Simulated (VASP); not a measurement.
Wanted: the native input for a VASP 6.6.1 run.

| Item | Value |
| --- | --- |
| Task | single point |
| Functional | PBE |
| Dispersion | D3(BJ) |
| Potentials or basis | VASP PAW PBE potentials, release 64 (Mo_sv, Se) |
| Cutoff | 400 eV |
| k mesh | 12 × 12 × 1 |
| Occupations | gaussian, width 0.1 eV |
| Spin | no spin polarisation |
| Dipole correction | yes |
| Further INCAR settings | ALGO = Normal; EDIFF = 1e-06; NBANDS = 35; NELMDL = -8 |

The structure of MoSe2 lies in POSCAR:

```
MoSe2
1.0
    3.2339993172      0.0000000000      0.0000000000
   -1.6169996586      2.8007255645      0.0000000000
    0.0000000000      0.0000000000     24.4440464976
Mo Se
2 4
Direct
    0.0000000000      0.0000000000      0.2551137196
    1.0000000000      1.0000000000      0.5333828372
    0.3333333333      0.6666666667      0.3261335332
    0.6666666667      0.3333333333      0.1840939061
    0.6666666667      0.3333333333      0.6044026507
    0.3333333333      0.6666666667      0.4623630236
```

These files were run (other wordings do the same):

INCAR

```
  ALGO = Normal
  DIPOL = 0.5 0.5 0.394
  EDIFF = 1E-6
  ENCUT = 400
  GGA = PE
  GGA_COMPAT = F
  IDIPOL = 3
  ISIF = 2
  ISMEAR = 0
  IVDW = 12
  LASPH = T
  LCHARG = F
  LDIPOL = T
  LREAL = F
  LWAVE = F
  NBANDS = 35
  NELM = 120
  NELMDL = -8
  PREC = Accurate
  SIGMA = 0.1
```

KPOINTS

```
k-points
0
Gamma
  12 12 1
```

Potentials or basis: VASP PAW PBE potentials, release 64 (Mo_sv, Se).

Launch:

```sh
$ cat potpaw_PBE.64/Mo_sv/POTCAR potpaw_PBE.64/Se/POTCAR > POTCAR
$ mpirun -np 1 vasp_std > vasp.out
```

It gave:

```yaml
Largest_force: 0.151 eV/Å
Band_gap_on_the_k_mesh: zero (bands 26 and 27 overlap by 0.22 eV)
Dispersion_energy_per_atom: -0.406 eV
```

It took 2.7 min on 1 thread of Intel Xeon 8481C, with other jobs on the host, peak memory 0.32 GiB.
